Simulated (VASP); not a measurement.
Input of a VASP 6.6.1 run:

Contents of INCAR:

```
SYSTEM = Ga4AsP3
PREC = Accurate
ENCUT = 520
EDIFF = 1E-6
ISMEAR = -1
SIGMA = 0.02
LREAL = .False.
LASPH = .True.
NELM = 80
ALGO = Normal
ISIF = 2
LWAVE = .False.
LCHARG = .True.
GGA = PE
LELF = .True.
LVHAR = .True.
NBANDS = 46
```

KPOINTS

```
Automatic mesh
0
Gamma
  12 12 2
  0 0 0
```

POSCAR

```
Ga4AsP3
1.0
    3.9224929522      0.0000000000      0.0000000000
   -1.9612464761      3.3969785428      0.0000000000
    0.0000000000      0.0000000000     12.9315938136
P As Ga
3 1 4
Direct
    0.6666666667      0.3333333333     -0.0036262678
    0.6666666667      0.3333333333      0.5034310153
    0.3333333333      0.6666666667      0.7498355361
    0.3333333333      0.6666666667      0.2492543438
    0.6666666667      0.3333333333      0.8109597763
    0.6666666667      0.3333333333      0.3185782833
    0.3333333333      0.6666666667      0.5645116430
    0.3333333333      0.6666666667      0.0570556700
```

Potentials or basis: VASP PAW PBE potentials, release 64 (P, As, Ga_d).

Run with:

```sh
$ cat potpaw_PBE.64/P/POTCAR potpaw_PBE.64/As/POTCAR potpaw_PBE.64/Ga_d/POTCAR > POTCAR
$ mpirun -np 1 vasp_std > vasp.out
```

Task: Predict the pressure.

Result: 0.1 GPa.

Task: Predict the band gap on the k mesh.

Result: 0.91 eV.

Forces on the atoms (eV/Å):
```
P    0.000  0.000 -0.004
P    0.000  0.000 -0.002
P    0.000  0.000 -0.001
As   0.000  0.000  0.002
Ga   0.000  0.000  0.002
Ga   0.000  0.000  0.015
Ga   0.000  0.000  0.001
Ga   0.000  0.000 -0.014
```

A k mesh can miss the band edges.

Run time: the PBE single point behind this (8 atoms in its input) took 6.6 min of wall time on one MPI rank of Intel Xeon (Emerald Rapids). The host was shared with other jobs.
